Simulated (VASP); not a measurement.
# MgH12Cl2O6 in VASP: further runs

The runs below take MgH12Cl2O6 through single point, with LDA.

Program: VASP 6.6.1. These are calculated values, not measurements. Logs are shortened: lines on timing, memory, paths and dates and some standing lists are left out, and cuts for length are marked.

## Step 1: The cell of the first run

The cell holds a disordered packing, 21 atoms: a = 6.266 Å, b = 6.266 Å, c = 6.266 Å, α = 90.00°, β = 90.00°, γ = 90.00°.

## Step 2: Single point, LDA

Contents of INCAR:

```
  PREC = Accurate
  ENCUT = 520
  EDIFF = 1E-6
  ISMEAR = -1
  SIGMA = 0.05
  LREAL = Auto
  LASPH = True
  NELM = 80
  ALGO = Normal
  ISIF = 2
  LWAVE = False
  LCHARG = True
  GGA = CA
  LELF = True
  LVHAR = True
  NBANDS = 48
```

Contents of KPOINTS:

```
Automatic mesh
0
Gamma
  1 1 1
```

Contents of POSCAR:

```
MgH12Cl2O6
1.0
    6.2658270000      0.0000000000      0.0000000000
    0.0000000000      6.2658270000      0.0000000000
    0.0000000000      0.0000000000      6.2658270000
O H Mg Cl
6 12 1 2
Direct
    0.9344913285      0.2662207662      0.7684819286
    0.5350881232      0.8275128215      0.1259381333
    0.1227611694      0.3824913611      0.2370509747
    0.7588454469      0.4996395644      0.0482507148
    0.1089840584      0.8983775940      0.9273156488
    0.2215363691      0.6557261350      0.5071163815
    0.9600916834      0.3623301814      0.6473579902
    0.8480326104      0.1523239266      0.6995748099
    0.6219357206      0.7081717288      0.0553858125
    0.6397329147      0.9413922184      0.1509539881
   -0.0038659590      0.4290911151      0.1532674104
    0.1593414799      0.2371252501      0.1946724748
    0.7984481094      0.4084203564     -0.0789652767
    0.6908903408      0.4031521432      0.1554516572
    0.0919997444      1.0308978247      0.8445916625
    0.1432886246      0.7887777433      0.8217524279
    0.1006474015      0.7571135824      0.4810440339
    0.1847083853      0.5238577711      0.4089344771
    0.5153835174      0.6986562901      0.4201165560
    0.5733762614      0.3357804018      0.4450500098
    0.8236208698     -0.1067176754      0.4994921850
```

Potentials or basis: VASP PAW LDA potentials, release 64 (O, H, Mg, Cl).

Started as:

```sh
$ cat potpaw_LDA.64/O/POTCAR potpaw_LDA.64/H/POTCAR potpaw_LDA.64/Mg/POTCAR potpaw_LDA.64/Cl/POTCAR > POTCAR
$ mpirun -np 1 vasp_gam > vasp.out
```

OUTCAR:

```text
PREC = Accurate
   ENCUT = 520
   EDIFF = 1E-6
   ISMEAR = -1
   LREAL = Auto
   LASPH = True
   NELM = 80
   ISIF = 2
   GGA = CA

 ion  position               nearest neighbor table
   1  0.934  0.266  0.768-   7 0.98   8 0.99
   2  0.535  0.828  0.126-  10 0.98   9 1.03  19 2.02
   3  0.123  0.382  0.237-  12 0.98  11 1.00
   4  0.759  0.500  0.048-  14 1.00  13 1.01
   5  0.109  0.898  0.927-  16 0.98  15 0.98
   6  0.222  0.656  0.507-  17 1.00  18 1.06  19 1.94
   7  0.960  0.362  0.647-   1 0.98
   8  0.848  0.152  0.700-   1 0.99
   9  0.622  0.708  0.055-   2 1.03
  10  0.640  0.941  0.151-   2 0.98
  11  0.996  0.429  0.153-   3 1.00
  12  0.159  0.237  0.195-   3 0.98
  13  0.798  0.408  0.921-   4 1.01
  14  0.691  0.403  0.155-   4 1.00
  15  0.092  0.031  0.845-   5 0.98
  16  0.143  0.789  0.822-   5 0.98
  17  0.101  0.757  0.481-   6 1.00
  18  0.185  0.524  0.409-   6 1.06
  19  0.515  0.699  0.420-   6 1.94   2 2.02  20 2.31  21 2.34
  20  0.573  0.336  0.445-  19 2.31
  21  0.824  0.893  0.499-  19 2.34

  LATTYP: Found a simple cubic cell.
 ALAT       =     6.2658270000

  Lattice vectors:

 A1 = (   6.2658270000,   0.0000000000,   0.0000000000)
 A2 = (   0.0000000000,   6.2658270000,   0.0000000000)
 A3 = (   0.0000000000,   0.0000000000,   6.2658270000)

Analysis of symmetry for initial positions (statically):
=====================================================================
 Subroutine PRICEL returns:
 Original cell was already a primitive cell.

 Routine SETGRP: Setting up the symmetry group for a
 simple cubic supercell.

 Subroutine GETGRP returns: Found  1 space group operations
 (whereof  1 operations were pure point group operations)
 out of a pool of 48 trial point group operations.

The static configuration has the point symmetry C_1 .

Analysis of symmetry for dynamics (positions and initial velocities):
=====================================================================
 Subroutine PRICEL returns:
 Original cell was already a primitive cell.

 Routine SETGRP: Setting up the symmetry group for a
 simple cubic supercell.

 Subroutine GETGRP returns: Found  1 space group operations
 (whereof  1 operations were pure point group operations)
 out of a pool of 48 trial point group operations.

The dynamic configuration has the point symmetry C_1 .

 Subroutine INISYM returns: Found  1 space group operations
 (whereof  1 operations are pure point group operations),
 and found     1 'primitive' translations

----------------------------------------------------------------------------------------

                                     Primitive cell

  volume of cell :     246.0001

  direct lattice vectors                    reciprocal lattice vectors
     6.265827000  0.000000000  0.000000000     0.159595852  0.000000000  0.000000000
     0.000000000  6.265827000  0.000000000     0.000000000  0.159595852  0.000000000
     0.000000000  0.000000000  6.265827000     0.000000000  0.000000000  0.159595852

  length of vectors
     6.265827000  6.265827000  6.265827000     0.159595852  0.159595852  0.159595852

  position of ions in fractional coordinates (direct lattice)
     0.934491329  0.266220766  0.768481929
     0.535088123  0.827512822  0.125938133
     0.122761169  0.382491361  0.237050975
     0.758845447  0.499639564  0.048250715
     0.108984058  0.898377594  0.927315649
     0.221536369  0.655726135  0.507116381
[... 13 lines left out ...]
     0.573376261  0.335780402  0.445050010
     0.823620870  0.893282325  0.499492185

  ion indices of the primitive-cell ions
   primitive index   ion index
                 1           1
                 2           2
                 3           3
                 4           4
                 5           5
                 6           6
[... 13 lines left out ...]
                20          20
                21          21

----------------------------------------------------------------------------------------

 KPOINTS: Automatic mesh

Automatic generation of k-mesh.
 Grid dimensions read from file:
 generate k-points for:    1    1    1

 Generating k-lattice:

  Cartesian coordinates                     Fractional coordinates (reciprocal lattice)
     0.159595852  0.000000000  0.000000000     1.000000000  0.000000000  0.000000000
     0.000000000  0.159595852  0.000000000     0.000000000  1.000000000  0.000000000
     0.000000000  0.000000000  0.159595852     0.000000000  0.000000000  1.000000000

  Length of vectors
     0.159595852  0.159595852  0.159595852

  Shift w.r.t. Gamma in fractional coordinates (k-lattice)
     0.000000000  0.000000000  0.000000000

 Subroutine IBZKPT returns following result:
 ===========================================

 Found      1 irreducible k-points:

 Following reciprocal coordinates:
            Coordinates               Weight
  0.000000  0.000000  0.000000      1.000000
   k-points           NKPTS =      1   k-points in BZ     NKDIM =      1   number of bands    NBANDS=     48
   number of dos      NEDOS =    301   number of ions     NIONS =     21
   total plane-waves  NPLWV = 110592
   dimension x,y,z NGX =    48 NGY =   48 NGZ =   48
   dimension x,y,z NGXF=    96 NGYF=   96 NGZF=   96
   ions per type =               6  12   1   2
   NGX,Y,Z   is equivalent  to a cutoff of  12.74, 12.74, 12.74 a.u.
   NGXF,Y,Z  is equivalent  to a cutoff of  25.47, 25.47, 25.47 a.u.
 SYSTEM =  unknown system
   PREC   = accura    normal or accurate (medium, high low for compatibility)
   ISTART =      0    job   : 0-new  1-cont  2-samecut
   ICHARG =      2    charge: 1-file 2-atom 10-const
   ISPIN  =      1    spin polarized calculation?
   LNONCOLLINEAR =      F non collinear calculations
   LSORBIT =      F    spin-orbit coupling
   LASPH  =      T    aspherical Exc in radial PAW
   ENCUT  =  520.0 eV  38.22 Ry    6.18 a.u.  11.65 11.65 11.65*2*pi/ulx,y,z
   NELM   =     80;   NELMIN=  2; NELMDL= -5     # of ELM steps
   EDIFF  = 0.1E-05   stopping-criterion for ELM
   LREAL  =      T    real-space projection
   EDIFFG = 0.1E-04   stopping-criterion for IOM
   NSW    =      0    number of steps for IOM
   IBRION =     -1    ionic relax: 0-MD 1-quasi-New 2-CG
   NFREE  =      0    steps in history (QN), initial steepest desc. (CG)
   ISIF   =      2    stress and relaxation
   ISYM   =      2    0-nonsym 1-usesym 2-fastsym
   POTIM  = 0.5000    time-step for ionic-motion
   TEBEG  =    0.0;   TEEND  =   0.0 temperature during run
   PSTRESS=    0.0 pullay stress
   NELECT =      64.0000    total number of electrons
   NUPDOWN=      -1.0000    fix difference up-down
   EMIN   =  10.00;   EMAX   =-10.00  energy-range for DOS
   EFERMI =   0.00;   METHOD = LEGACY
   ISMEAR =    -1;   SIGMA  =   0.05  broadening in eV -4-tet -1-fermi 0-gaus
   EFERMI_NEDOS =   21; number of points for ismear=-14 and -15
   IALGO  =     38    algorithm
   IMIX   =      4    mixing-type and parameters
     AMIX     =   0.40;   BMIX     =  1.00
     AMIX_MAG =   1.60;   BMIX_MAG =  1.00
  volume/ion in A,a.u.               =      11.71        79.05
  Fermi-wavevector in a.u.,A,eV,Ry     =   1.045097  1.974946 14.860648  1.092227
  Thomas-Fermi vector in A             =   2.179878
   LORBIT       =      0    0 simple, 1 ext, 2 COOP (PROOUT), +10 PAW based schemes
   GGA     = CA    functional components
   LHFCALC =     F    Hartree Fock is set to
   AEXX    =    0.0000 exact exchange contribution
   IVDW    =     0    specifies the selected vdW correction
   LEPSILON=     F    determine dielectric tensor
   LRPA    =     F    only Hartree local field effects (RPA)
 non-spin polarized calculation
  energy-cutoff  :      520.00
  volume of cell :      246.00
 maximum number of plane-waves:      3310
 NGX is ok and might be reduce to    48

 number of electron      64.0000002 magnetization

 Free energy of the ion-electron system (eV)
  ---------------------------------------------------
  ext. energy  EPLUGINS =         0.00000000
  ---------------------------------------------------
  free energy    TOTEN  =      -104.59797833 eV

  energy without entropy =     -104.59797833  energy(sigma->0) =     -104.59797833

 E-fermi :  -0.9036     XC(G=0):  -7.7755

 val. band max:       -2.1499142489   @ k =   0.0000   0.0000   0.0000
 cond. band min:       1.6951565693   @ k =   0.0000   0.0000   0.0000
 fundamental gap:      3.8450708181
 Fermi energy:        -0.9036290825

 k-point     1 :       0.0000    0.0000    0.0000
  band No.  band energies     occupation
      1     -21.9185      2.00000
      2     -21.5050      2.00000
      3     -21.3626      2.00000
      4     -20.9606      2.00000
      5     -20.6346      2.00000
      6     -19.9574      2.00000
[... 36 lines left out ...]
     43       7.3172      0.00000
     44       7.6332      0.00000
 [bands above 44 left out]

------------------------ aborting loop because EDIFF is reached ----------------------------------------

  FORCE on cell =-STRESS in cart. coord.  units (eV):
  Direction    XX          YY          ZZ          XY          YZ          ZX
  --------------------------------------------------------------------------------------
  -------------------------------------------------------------------------------------
  Total        2.6670098      0.0535127      1.0654963     -1.3544349      0.2876160      0.9287365
  in kB       17.3700069      0.3485236      6.9394863     -8.8213191      1.8732182      6.0487814
  external PRESSURE =       8.2193389 kB  Pullay stress =       0.0000000 kB

 VOLUME and BASIS-vectors are now :
 -----------------------------------------------------------------------------
  energy-cutoff  :      520.00
  volume of cell :      246.00
      direct lattice vectors                 reciprocal lattice vectors
     6.265827000  0.000000000  0.000000000     0.159595852  0.000000000  0.000000000
     0.000000000  6.265827000  0.000000000     0.000000000  0.159595852  0.000000000
     0.000000000  0.000000000  6.265827000     0.000000000  0.000000000  0.159595852

 POSITION                                       TOTAL-FORCE (eV/Angst)
 -----------------------------------------------------------------------------------
      5.85536      1.66809      4.81517         0.035917      0.116317     -0.022812
      3.35277      5.18505      0.78911         0.020728     -0.252761      0.235456
      0.76920      2.39662      1.48532         0.089949     -0.152985      0.054384
      4.75479      3.13066      0.30233         0.170090      0.002464     -0.045605
      0.68288      5.62908      5.81040        -0.048517      0.145999      0.083832
      1.38811      4.10867      3.17750         0.054558     -0.052115     -0.013545
[... 13 lines left out ...]
      3.59268      2.10394      2.78861        -0.122380      0.051601     -0.115948
      5.16067      5.59715      3.12973        -0.126463     -0.036745      0.187275
 -----------------------------------------------------------------------------------
    total drift:                               -0.004499      0.007428      0.004879

  FREE ENERGIE OF THE ION-ELECTRON SYSTEM (eV)
  ---------------------------------------------------
  free  energy   TOTEN  =      -104.5979783314 eV

  energy  without entropy=     -104.5979783314  energy(sigma->0) =     -104.59797833
```

Run time: 29 s. Hardware: 1 thread of Intel Xeon Platinum 8259CL at 2.50GHz (Skylake/Cascade Lake), shared host; peak memory 0.25 GiB.

What came out:

| Item | Value |
| --- | --- |
| Free energy | -104.5980 eV |
| Pressure | 0.8 GPa |
| Largest force | 0.495 eV/Å |

Forces in eV/Å, atoms in the order of the input:
```
O    0.036  0.116 -0.023
O    0.021 -0.253  0.235
O    0.090 -0.153  0.054
O    0.170  0.002 -0.046
O   -0.049  0.146  0.084
O    0.055 -0.052 -0.014
H    0.187  0.124 -0.081
H   -0.148 -0.248 -0.147
H    0.111 -0.047 -0.029
H    0.050  0.096 -0.045
H   -0.347  0.327 -0.132
H    0.149 -0.064  0.091
H    0.192 -0.108 -0.280
H   -0.240 -0.005  0.221
H   -0.059  0.077  0.063
H    0.064 -0.097  0.056
H   -0.044 -0.034  0.079
H    0.018  0.105 -0.001
Mg  -0.007  0.052 -0.157
Cl  -0.122  0.052 -0.116
Cl  -0.126 -0.037  0.187
```

Caveat: the k points lie up to 1.00 Å⁻¹ apart, too coarse for converged energies, forces and pressures.

## Step 3: Single point, LDA

Contents of INCAR:

```
SYSTEM = MgH12Cl2O6
PREC     = Accurate       ! precision mode
ENCUT    = 520            ! plane-wave cutoff, eV
EDIFF    = 1E-6           ! SCF threshold, eV
ISMEAR   = -1             ! smearing method
SIGMA    = 0.05           ! smearing width, eV
LREAL    = .False.        ! projectors in reciprocal space
LASPH    = .True.         ! aspherical terms in the spheres
NELM     = 120            ! most SCF steps
ALGO     = Normal         ! electronic algorithm
ISIF     = 2              ! what is computed and relaxed
LWAVE    = .False.        ! write WAVECAR
LCHARG   = .False.        ! write CHGCAR
GGA      = CA             ! functional
NBANDS   = 48             ! bands
GGA_COMPAT= .False.
```

Contents of KPOINTS:

```
regular mesh
0
Gamma
  1 1 1
  0 0 0
```

Contents of POSCAR:

```
MgH12Cl2O6
1.0
    6.2658270000      0.0000000000      0.0000000000
    0.0000000000      6.2658270000      0.0000000000
    0.0000000000      0.0000000000      6.2658270000
O H Mg Cl
6 12 1 2
Direct
    1.1432648875      0.3277300826      0.7639215063
    0.7459829325      0.8783517323      0.1915788610
   -0.0544381452      0.5755186027      0.1193138591
    0.5682569915      0.5705711313      0.0021226248
    0.2526083149      0.9712843971      0.9203254415
    0.3007424239      0.5920208139      0.4655570605
    0.9970591272      0.2731483011      0.7296083981
    1.1975434368      0.2245034853      0.8691430517
    0.8822139520      0.8553380104      0.2269772210
    0.6772449989      0.9954312495      0.2519380123
    0.0262694773      0.5029822879      0.2319246925
    0.0339460378      0.5191812669      0.0085702973
    0.6978647831      0.6265892754     -0.0314403829
    0.6198383709      0.4232162809      0.0007022217
    0.3792795428      0.9160163535      0.8412616563
    0.0890066068      0.9157290809      0.8639083077
    0.2513155885      0.6602001619      0.5862594036
    0.2803141549      0.4282275907      0.4910764373
    0.6025381805      0.5969363661      0.3062006021
    0.5329703485      0.2446764011      0.3591545059
    0.8437353920     -0.3108129222      0.6346648256
```

Potentials or basis: VASP PAW LDA potentials, release 64 (O, H, Mg, Cl).

Started as:

```sh
$ cat potpaw_LDA.64/O/POTCAR potpaw_LDA.64/H/POTCAR potpaw_LDA.64/Mg/POTCAR potpaw_LDA.64/Cl/POTCAR > POTCAR
$ mpirun -np 1 vasp_gam > vasp.out
```

It took 18 s on 1 thread of Intel Xeon (Emerald Rapids), shared host; peak memory 0.25 GiB.

It converged, with:

```yaml
Free_energy: -102.1738 eV
Pressure: 3.7 GPa
Largest_force: 5.607 eV/Å
```

Forces on the atoms (eV/Å):
```
O   -1.510  0.778 -0.223
O   -4.689 -1.630 -2.608
O    0.888 -1.063  1.650
O   -4.254 -2.538  0.407
O   -2.953 -1.057 -0.474
O    1.441 -2.811 -3.359
H    0.846  0.567  0.028
H    0.610 -1.013 -0.025
H    5.245 -0.518  1.521
H   -1.003  3.017  1.449
H   -0.044  0.457  1.049
H    0.649 -0.425 -2.509
H    3.861  2.931 -1.794
H   -0.847 -0.927 -0.258
H   -1.123 -0.122  0.093
H    4.025  0.495  0.604
H   -1.503  1.472  2.701
H    0.368  1.808  0.320
Mg   0.084  1.151  1.545
Cl   0.168 -0.840  0.076
Cl  -0.259  0.267 -0.192
```

Stress tensor (GPa, compression positive):
```
 2.13 -3.68 -1.64
-3.68  5.27  1.18
-1.64  1.18  3.56
```

Levels at points of the mesh, in eV from the Fermi level:
```
           k point  band 30  band 31  band 32  band 33  band 34  band 35
(0.00, 0.00, 0.00)    -1.77    -1.32    -1.23     2.29     5.06     5.18
```

Caveat: the k points lie up to 1.00 Å⁻¹ apart, too coarse for converged energies, forces and pressures; the atoms stand as in a frame of molecular dynamics.

(Continued in part 2 of 2.)
